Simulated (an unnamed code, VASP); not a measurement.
WS2: VASP beside the unnamed code

```
CELL_PARAMETERS angstrom
9.47161 0.00000 0.00000
-4.73580 8.20265 0.00000
0.00000 0.00000 26.87977
ATOMIC_POSITIONS crystal
S 0.44444 0.22222 0.29762
S 0.44444 0.55556 0.29762
S 0.44444 0.88889 0.29762
S 0.77778 0.22222 0.29762
S 0.77778 0.55556 0.29762
S 0.77778 0.88889 0.29762
S 0.11111 0.22222 0.29762
S 0.11111 0.55556 0.29762
S 0.11111 0.88889 0.29762
S 0.44434 0.22222 0.41505
S 0.44381 0.55544 0.41490
S 0.44466 0.88893 0.41498
S 0.77786 0.22226 0.41500
S 0.77829 0.55563 0.41483
S 0.77780 0.88889 0.41502
S 0.11094 0.22232 0.41473
S 0.11108 0.55505 0.41484
S 0.11107 0.88896 0.41502
W 0.22220 0.11112 0.35629
W 0.22222 0.44437 0.35623
W 0.22225 0.77776 0.35634
W 0.55554 0.11111 0.35631
W 0.55545 0.44450 0.35635
W 0.55551 0.77769 0.35632
W 0.88880 0.11104 0.35625
W 0.88897 0.44435 0.35623
W 0.88894 0.77786 0.35628
```

Alike in both runs: task single point; functional PBE; dispersion D3(BJ); k mesh 2 × 2 × 1; occupations gaussian, width 0.05 eV; no spin polarisation.

|  | VASP | unnamed code |
| --- | --- | --- |
| version | VASP 6.6.1 | unnamed code |
| potentials or method | VASP PAW PBE potentials, release 64 (S, W_sv) | scalar-relativistic, plane waves, PAW |
| plane-wave cutoff (eV) | 520 | 420 |
| valence electrons in the cell | 234 | 234 |

The unnamed code gave:

- gap on the k mesh at the Fermi level (eV): 1.93
- least direct gap on the mesh (eV): 1.93
- rms of the force components (eV/Å): 0.020

What did VASP give for the same quantities?

gap on the k mesh at the Fermi level (eV): 1.93; least direct gap on the mesh (eV): 1.93; rms of the force components (eV/Å): 0.021.

Neither program's run includes spin-orbit coupling.

Time and hardware:

|  | VASP | unnamed code |
| --- | --- | --- |
| wall time | not given | 16 s |
| run on | 1 MPI rank | 4 threads |
| processor | AMD EPYC 7R13 (Zen 3) | Intel Xeon 6975P-C (Granite Rapids) |
| GPUs | 1 NVIDIA H100 GPU | none |
| launch command | `mpirun -np 1 vasp_std > vasp.out` | `dft run input.yaml --threads 4 --pin off --max-ram 10240MiB --backend cpu --events-out ev --progress --plain --runs-dir out` |

Each time is that of a single run on a shared host, so it is rough. A time includes anything else that the run computed. The unnamed code was a development build.
